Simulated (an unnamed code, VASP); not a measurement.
MgO2: VASP beside the unnamed code

INCAR

```
SYSTEM = MgO2
PREC = Accurate
ENCUT = 840
EDIFF = 1E-6
ISMEAR = 0
SIGMA = 0.05
LREAL = .False.
LASPH = .True.
NELM = 120
ALGO = Normal
ISIF = 2
LWAVE = .False.
LCHARG = .True.
GGA = PS
LELF = .True.
LVHAR = .True.
NBANDS = 56
GGA_COMPAT = .False.
```

File KPOINTS:

```
regular mesh
0
Gamma
  6 6 6
  0 0 0
```

File POSCAR:

```
MgO2
1.0
   -3.2095220320     -1.8530184092      3.4939788749
    3.2095220320     -1.8530184092      3.4939788749
    0.0000000000      3.7060368183      3.4939788749
Mg O
4 8
Direct
    0.0000000000      0.0000000000      0.0000000000
    0.5000000000      0.5000000000      0.0000000000
    0.5000000000      0.0000000000      0.5000000000
    0.0000000000      0.5000000000      0.5000000000
    0.4287860000      0.4287860000      0.4287860000
    0.9287860000      0.9287860000      0.4287860000
    0.9287860000      0.4287860000      0.9287860000
    0.4287860000      0.9287860000      0.9287860000
    0.5712140000      0.5712140000      0.5712140000
    0.0712140000      0.0712140000      0.5712140000
    0.0712140000      0.5712140000      0.0712140000
    0.5712140000      0.0712140000      0.0712140000
```

Input for the unnamed code:

```yaml
crystal:
  lattice:
    - [-3.209522032, -1.8530184092, 3.4939788749]
    - [3.209522032, -1.8530184092, 3.4939788749]
    - [0.0, 3.7060368183, 3.4939788749]
  atoms:
    - { symbol: Mg, position: [0.0, 0.0, 0.0] }
    - { symbol: Mg, position: [0.5, 0.5, 0.0] }
    - { symbol: Mg, position: [0.5, 0.0, 0.5] }
    - { symbol: Mg, position: [0.0, 0.5, 0.5] }
    - { symbol: O, position: [0.428786, 0.428786, 0.428786] }
    - { symbol: O, position: [0.928786, 0.928786, 0.428786] }
    - { symbol: O, position: [0.928786, 0.428786, 0.928786] }
    - { symbol: O, position: [0.428786, 0.928786, 0.928786] }
    - { symbol: O, position: [0.571214, 0.571214, 0.571214] }
    - { symbol: O, position: [0.071214, 0.071214, 0.571214] }
    - { symbol: O, position: [0.071214, 0.571214, 0.071214] }
    - { symbol: O, position: [0.571214, 0.071214, 0.071214] }
basis:
  ecutwfc: 420
kpoints:
  mp_grid: { grid: [6, 6, 6] }
hamiltonian:
  xc: pbesol
scf:
  occupations: { method: gaussian, width: 0.05 }
output:
  forces: true
  stress: true
  eigenvalues: true
  write_density: true
  write_potential: true
  elf: true
  volumetric_format: npy
```

Alike in both runs: task single point; functional PBEsol; k mesh 6 × 6 × 6; occupations gaussian, width 0.05 eV; no spin polarisation.

|  | VASP | unnamed code |
| --- | --- | --- |
| version | VASP 6.6.1 | unnamed code |
| potentials or method | VASP PAW PBE potentials, release 64 (Mg_sv, O) | scalar-relativistic, plane waves, PAW |
| plane-wave cutoff (eV) | 840 | 420 |
| valence electrons in the cell | 88 | 88 |

```tsv
	VASP	unnamed code	unnamed code less VASP
gap on the k mesh at the Fermi level (eV)	2.21	2.23	+0.026
least direct gap on the mesh (eV)	2.21	2.23	+0.026
pressure (GPa)	-4.5	-4.8	-0.34
traceless stress, the component that is largest in VASP (GPa)	-1.47	-2.17	-0.701
rms of the force components (eV/Å)	0.088	0.143	+0.0556
```

VASP's potentials were made for PBE, not for PBEsol. Atom by atom the forces differ by 0.056 eV/Å (rms over components).

Time and hardware:

|  | VASP | unnamed code |
| --- | --- | --- |
| wall time | not given | 18 s |
| run on | 1 core | 2 threads |
| processor | AMD EPYC 7R13 (Zen 3) | Intel Xeon at 2.5 GHz (Skylake/Cascade Lake) |
| launch command | `mpirun -np 1 vasp_std > vasp.out` | `dft run input.yaml --threads 2 --pin off --max-ram 5120MiB --backend cpu --events-out ev --progress --plain --runs-dir out` |

Each run was timed once on a shared host, so it is rough. A time includes anything else that the run computed. The unnamed code was a development build.
